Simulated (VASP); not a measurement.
# Zn5O (F-43m) in VASP: single point with PBE

Aim: the single point of Zn5O with PBE.

Program: VASP 6.6.1. These are calculated values, not measurements. Logs are shortened: lines on timing, memory, paths and dates and some standing lists are left out, and cuts for length are marked.

**1. The cell of the first run**

It takes space group F-43m (No. 216, cubic). The conventional cell has a = 6.758 Å, b = 6.758 Å, c = 6.758 Å, α = 90.00°, β = 90.00°, γ = 90.00°. Within 3.7 Å of Zn (site symmetry -43m) lie 12 Zn at 2.80 Å and 4 O at 2.93 Å. Zn (site symmetry 3m) has 9 Zn at 2.37 to 2.80 Å and 3 O at 2.80 Å within 3.1 Å. O (site symmetry -43m) has 16 Zn at 2.80 to 2.93 Å within 3.7 Å.

The cell was generated, and may not be a known phase.

**2. Single point, PBE**

File INCAR:

```
PREC = Accurate ; ENCUT = 600
EDIFF = 1E-6 ; ISMEAR = 0
SIGMA = 0.1 ; LREAL = F
LASPH = T ; NELM = 120
ALGO = Normal ; ISIF = 2
LWAVE = F ; LCHARG = F
GGA = PE ; NBANDS = 42
GGA_COMPAT = F
```

File KPOINTS:

```
regular mesh
0
Gamma
  4 4 4
```

File POSCAR:

```
Zn5O
1.0
    0.0000000000      3.3788621100      3.3788621100
    3.3788621100      0.0000000000      3.3788621100
    3.3788621100      3.3788621100      0.0000000000
Zn O
5 1
Direct
    0.2500000000      0.2500000000      0.2500000000
    0.1283094900      0.6238968400      0.6238968400
    0.6238968400      0.6238968400      0.6238968400
    0.6238968400      0.6238968400      0.1283094900
    0.6238968400      0.1283094900      0.6238968400
    0.0000000000      0.0000000000      0.0000000000
```

Potentials or basis: VASP PAW PBE potentials, release 64 (Zn, O).

Started as:

```sh
> cat potpaw_PBE.64/Zn/POTCAR potpaw_PBE.64/O/POTCAR > POTCAR
> mpirun -np 1 vasp_std > vasp.out
```

OUTCAR:

```text
PREC = Accurate
   ENCUT = 600
   EDIFF = 1E-6
   ISMEAR = 0
   LREAL = F
   LASPH = T
   NELM = 120
   ISIF = 2
   GGA = PE

 ion  position               nearest neighbor table
   1  0.250  0.250  0.250-   2 2.80   5 2.80   2 2.80   4 2.80   4 2.80   5 2.80   3 2.80   3 2.80
                             3 2.80   2 2.80   4 2.80   5 2.80
   2  0.128  0.624  0.624-   3 2.37   4 2.37   5 2.37   5 2.41   4 2.41   3 2.41   1 2.80   1 2.80
                             1 2.80
   3  0.624  0.624  0.624-   2 2.37   4 2.37   5 2.37   2 2.41   5 2.41   4 2.41   1 2.80   1 2.80
                             1 2.80
   4  0.624  0.624  0.128-   2 2.37   3 2.37   5 2.37   5 2.41   2 2.41   3 2.41   1 2.80   1 2.80
                             1 2.80
   5  0.624  0.128  0.624-   2 2.37   3 2.37   4 2.37   2 2.41   4 2.41   3 2.41   1 2.80   1 2.80
                             1 2.80
   6  0.000  0.000  0.000-

  LATTYP: Found a face centered cubic cell.
 ALAT       =     6.7577242200

  Lattice vectors:

 A1 = (   0.0000000000,   3.3788621100,   3.3788621100)
 A2 = (   3.3788621100,   0.0000000000,   3.3788621100)
 A3 = (   3.3788621100,   3.3788621100,   0.0000000000)

Analysis of symmetry for initial positions (statically):
=====================================================================
 Subroutine PRICEL returns:
 Original cell was already a primitive cell.

 Routine SETGRP: Setting up the symmetry group for a
 face centered cubic supercell.

 Subroutine GETGRP returns: Found 24 space group operations
 (whereof 24 operations were pure point group operations)
 out of a pool of 48 trial point group operations.

The static configuration has the point symmetry T_d .

Analysis of symmetry for dynamics (positions and initial velocities):
=====================================================================
 Subroutine PRICEL returns:
 Original cell was already a primitive cell.

 Routine SETGRP: Setting up the symmetry group for a
 face centered cubic supercell.

 Subroutine GETGRP returns: Found 24 space group operations
 (whereof 24 operations were pure point group operations)
 out of a pool of 48 trial point group operations.

The dynamic configuration has the point symmetry T_d .

 Subroutine INISYM returns: Found 24 space group operations
 (whereof 24 operations are pure point group operations),
 and found     1 'primitive' translations

----------------------------------------------------------------------------------------

                                     Primitive cell

  volume of cell :      77.1510

  direct lattice vectors                    reciprocal lattice vectors
     0.000000000  3.378862110  3.378862110    -0.147978812  0.147978812  0.147978812
     3.378862110  0.000000000  3.378862110     0.147978812 -0.147978812  0.147978812
     3.378862110  3.378862110  0.000000000     0.147978812  0.147978812 -0.147978812

  length of vectors
     4.778432621  4.778432621  4.778432621     0.256306820  0.256306820  0.256306820

  position of ions in fractional coordinates (direct lattice)
     0.250000000  0.250000000  0.250000000
     0.128309490  0.623896840  0.623896840
     0.623896840  0.623896840  0.623896840
     0.623896840  0.623896840  0.128309490
     0.623896840  0.128309490  0.623896840
     0.000000000  0.000000000  0.000000000

  ion indices of the primitive-cell ions
   primitive index   ion index
                 1           1
                 2           2
                 3           3
                 4           4
                 5           5
                 6           6

----------------------------------------------------------------------------------------

 KPOINTS: regular mesh

Automatic generation of k-mesh.
 Grid dimensions read from file:
 generate k-points for:    4    4    4

 Generating k-lattice:

  Cartesian coordinates                     Fractional coordinates (reciprocal lattice)
    -0.036994703  0.036994703  0.036994703     0.250000000  0.000000000  0.000000000
     0.036994703 -0.036994703  0.036994703     0.000000000  0.250000000  0.000000000
     0.036994703  0.036994703 -0.036994703     0.000000000  0.000000000  0.250000000

  Length of vectors
     0.064076705  0.064076705  0.064076705

  Shift w.r.t. Gamma in fractional coordinates (k-lattice)
     0.000000000  0.000000000  0.000000000

 Subroutine IBZKPT returns following result:
 ===========================================

 Found      8 irreducible k-points:

 Following reciprocal coordinates:
            Coordinates               Weight
  0.000000  0.000000  0.000000      1.000000
  0.250000  0.000000  0.000000      8.000000
  0.500000  0.000000  0.000000      4.000000
  0.250000  0.250000  0.000000      6.000000
  0.500000  0.250000  0.000000     24.000000
 -0.250000  0.250000  0.000000     12.000000
  0.500000  0.500000  0.000000      3.000000
 -0.250000  0.500000  0.250000      6.000000
   k-points           NKPTS =      8   k-points in BZ     NKDIM =      8   number of bands    NBANDS=     42
   number of dos      NEDOS =    301   number of ions     NIONS =      6
   total plane-waves  NPLWV =  64000
   dimension x,y,z NGX =    40 NGY =   40 NGZ =   40
   dimension x,y,z NGXF=    80 NGYF=   80 NGZF=   80
   ions per type =               5   1
   NGX,Y,Z   is equivalent  to a cutoff of  13.92, 13.92, 13.92 a.u.
   NGXF,Y,Z  is equivalent  to a cutoff of  27.83, 27.83, 27.83 a.u.
 SYSTEM =  unknown system
   PREC   = accura    normal or accurate (medium, high low for compatibility)
   ISTART =      0    job   : 0-new  1-cont  2-samecut
   ICHARG =      2    charge: 1-file 2-atom 10-const
   ISPIN  =      1    spin polarized calculation?
   LNONCOLLINEAR =      F non collinear calculations
   LSORBIT =      F    spin-orbit coupling
   LASPH  =      T    aspherical Exc in radial PAW
   ENCUT  =  600.0 eV  44.10 Ry    6.64 a.u.   9.54  9.54  9.54*2*pi/ulx,y,z
   NELM   =    120;   NELMIN=  2; NELMDL= -5     # of ELM steps
   EDIFF  = 0.1E-05   stopping-criterion for ELM
   LREAL  =      F    real-space projection
   EDIFFG = 0.1E-04   stopping-criterion for IOM
   NSW    =      0    number of steps for IOM
   IBRION =     -1    ionic relax: 0-MD 1-quasi-New 2-CG
   NFREE  =      0    steps in history (QN), initial steepest desc. (CG)
   ISIF   =      2    stress and relaxation
   ISYM   =      2    0-nonsym 1-usesym 2-fastsym
   POTIM  = 0.5000    time-step for ionic-motion
   TEBEG  =    0.0;   TEEND  =   0.0 temperature during run
   PSTRESS=    0.0 pullay stress
   NELECT =      66.0000    total number of electrons
   NUPDOWN=      -1.0000    fix difference up-down
   EMIN   =  10.00;   EMAX   =-10.00  energy-range for DOS
   EFERMI =   0.00;   METHOD = LEGACY
   ISMEAR =     0;   SIGMA  =   0.10  broadening in eV -4-tet -1-fermi 0-gaus
   EFERMI_NEDOS =   21; number of points for ismear=-14 and -15
   IALGO  =     38    algorithm
   IMIX   =      4    mixing-type and parameters
     AMIX     =   0.40;   BMIX     =  1.00
     AMIX_MAG =   1.60;   BMIX_MAG =  1.00
  volume/ion in A,a.u.               =      12.86        86.77
  Fermi-wavevector in a.u.,A,eV,Ry     =   1.554088  2.936801 32.860659  2.415190
  Thomas-Fermi vector in A             =   2.658225
   LORBIT       =      0    0 simple, 1 ext, 2 COOP (PROOUT), +10 PAW based schemes
   GGA     = PE    functional components
   LHFCALC =     F    Hartree Fock is set to
   AEXX    =    0.0000 exact exchange contribution
   IVDW    =     0    specifies the selected vdW correction
   LEPSILON=     F    determine dielectric tensor
   LRPA    =     F    only Hartree local field effects (RPA)
 non-spin polarized calculation
 Gauss-broadening in eV      SIGMA  =   0.10
  energy-cutoff  :      600.00
  volume of cell :       77.15
 maximum number of plane-waves:      2637
 NGX is ok and might be reduce to    40

 number of electron      65.9999993 magnetization

 Free energy of the ion-electron system (eV)
  ---------------------------------------------------
  ext. energy  EPLUGINS =         0.00000000
  ---------------------------------------------------
  free energy    TOTEN  =        -8.42890340 eV

  energy without entropy =       -8.39536658  energy(sigma->0) =       -8.41213499

 E-fermi :   3.2301     XC(G=0): -11.9480

 val. band max:        3.2158908040   @ k =   0.0000   0.0000   0.0000
 cond. band min:       3.3146442453   @ k =   0.5000   0.2500   0.0000
 fundamental gap:      0.0987534412
 Fermi energy:         3.2301126206

 k-point     1 :       0.0000    0.0000    0.0000
  band No.  band energies     occupation
      1     -13.7152      2.00000
      2      -7.4957      2.00000
      3      -5.7407      2.00000
      4      -5.7407      2.00000
      5      -5.7407      2.00000
      6      -5.3197      2.00000
[... 34 lines left out ...]
     41      11.2504      0.00000
     42      11.2504      0.00000

 k-point     2 :       0.2500    0.0000    0.0000
  band No.  band energies     occupation
      1     -13.6670      2.00000
      2      -7.2031      2.00000
      3      -5.6893      2.00000
      4      -5.6009      2.00000
      5      -5.6009      2.00000
      6      -5.3571      2.00000
[... 34 lines left out ...]
     41      10.3994      0.00000
     42      12.3980      0.00000

 k-point     3 :       0.5000    0.0000    0.0000
  band No.  band energies     occupation
      1     -13.6192      2.00000
      2      -6.8095      2.00000
      3      -5.4878      2.00000
      4      -5.4717      2.00000
      5      -5.4717      2.00000
      6      -5.2935      2.00000
[... 34 lines left out ...]
     41      11.9558      0.00000
     42      11.9558      0.00000

 k-point     4 :       0.2500    0.2500    0.0000
  band No.  band energies     occupation
      1     -13.6531      2.00000
      2      -7.0625      2.00000
      3      -5.7068      2.00000
      4      -5.5288      2.00000
      5      -5.5288      2.00000
      6      -5.3540      2.00000
[... 34 lines left out ...]
     41      11.3532      0.00000
     42      11.3532      0.00000

 k-point     5 :       0.5000    0.2500    0.0000
  band No.  band energies     occupation
      1     -13.6080      2.00000
      2      -6.5198      2.00000
      3      -5.5947      2.00000
      4      -5.4014      2.00000
      5      -5.3091      2.00000
      6      -5.2064      2.00000
[... 34 lines left out ...]
     41      11.8105      0.00000
     42      12.7190      0.00000

 k-point     6 :      -0.2500    0.2500    0.0000
  band No.  band energies     occupation
      1     -13.6217      2.00000
      2      -6.7518      2.00000
      3      -5.6083      2.00000
      4      -5.4662      2.00000
      5      -5.3438      2.00000
      6      -5.2296      2.00000
[... 34 lines left out ...]
     41      12.3903      0.00000
     42      12.5442      0.00000

 k-point     7 :       0.5000    0.5000    0.0000
  band No.  band energies     occupation
      1     -13.5962      2.00000
      2      -6.0465      2.00000
      3      -5.9286      2.00000
      4      -5.2362      2.00000
      5      -5.2310      2.00000
      6      -5.1841      2.00000
[... 34 lines left out ...]
     41      12.0589      0.00000
     42      12.0729      0.00000

 k-point     8 :      -0.2500    0.5000    0.2500
  band No.  band energies     occupation
      1     -13.5947      2.00000
      2      -6.0191      2.00000
      3      -5.8132      2.00000
      4      -5.3887      2.00000
      5      -5.3134      2.00000
      6      -5.0621      2.00000
[... 34 lines left out ...]
     41      11.4507      0.00000
     42      11.6683      0.00000

------------------------ aborting loop because EDIFF is reached ----------------------------------------

  FORCE on cell =-STRESS in cart. coord.  units (eV):
  Direction    XX          YY          ZZ          XY          YZ          ZX
  --------------------------------------------------------------------------------------
  -------------------------------------------------------------------------------------
  Total        7.7250229      7.7250229      7.7250229      0.0000000     -0.0000000      0.0000000
  in kB      160.4238576    160.4238576    160.4238576      0.0000000     -0.0000000      0.0000000
  external PRESSURE =     160.4238576 kB  Pullay stress =       0.0000000 kB

 VOLUME and BASIS-vectors are now :
 -----------------------------------------------------------------------------
  energy-cutoff  :      600.00
  volume of cell :       77.15
      direct lattice vectors                 reciprocal lattice vectors
     0.000000000  3.378862110  3.378862110    -0.147978812  0.147978812  0.147978812
     3.378862110  0.000000000  3.378862110     0.147978812 -0.147978812  0.147978812
     3.378862110  3.378862110  0.000000000     0.147978812  0.147978812 -0.147978812

 POSITION                                       TOTAL-FORCE (eV/Angst)
 -----------------------------------------------------------------------------------
      1.68943      1.68943      1.68943         0.000000     -0.000000     -0.000000
      4.21612      2.54160      2.54160         0.335969     -0.335969     -0.335969
      4.21612      4.21612      4.21612         0.335969      0.335969      0.335969
      2.54160      2.54160      4.21612        -0.335969     -0.335969      0.335969
      2.54160      4.21612      2.54160        -0.335969      0.335969     -0.335969
      0.00000      0.00000      0.00000         0.000000     -0.000000     -0.000000
 -----------------------------------------------------------------------------------
    total drift:                               -0.000008     -0.000008     -0.000008

  FREE ENERGIE OF THE ION-ELECTRON SYSTEM (eV)
  ---------------------------------------------------
  free  energy   TOTEN  =        -8.4289034048 eV

  energy  without entropy=       -8.3953665787  energy(sigma->0) =       -8.41213499
```

It took 25 s on 1 thread of Intel Xeon 8481C, shared host; peak memory 0.24 GiB.

What came out:

```yaml
Free_energy: -8.4289 eV
Pressure: 16.0 GPa
Largest_force: 0.582 eV/Å
Band_gap_on_the_k_mesh: zero (bands 33 and 34 overlap by 0.65 eV)
```

Forces in eV/Å, atoms in the order of the input:
```
Zn   0.000  0.000  0.000
Zn   0.336 -0.336 -0.336
Zn   0.336  0.336  0.336
Zn  -0.336 -0.336  0.336
Zn  -0.336  0.336 -0.336
O    0.000  0.000  0.000
```

Levels at points of the mesh, in eV from the Fermi level:
| k point | band 31 | band 32 | band 33 | band 34 | band 35 | band 36 |
| --- | --- | --- | --- | --- | --- | --- |
| (0.00, 0.00, 0.00) | -2.56 | -0.01 | -0.01 | -0.01 | 1.66 | 2.68 |
| (0.50, 0.00, 0.00) | -2.64 | -0.71 | -0.36 | -0.36 | 2.44 | 2.44 |
| (0.50, 0.50, 0.00) | -3.26 | -0.73 | 0.29 | 0.29 | 0.72 | 6.62 |

Caveat: the k points lie up to 0.40 Å⁻¹ apart, too coarse for converged energies and pressures of a metal; semilocal functionals underestimate gaps, and a narrow one can read as zero.

The gap in the log of VASP goes by the Fermi energy; the results here count the filled bands.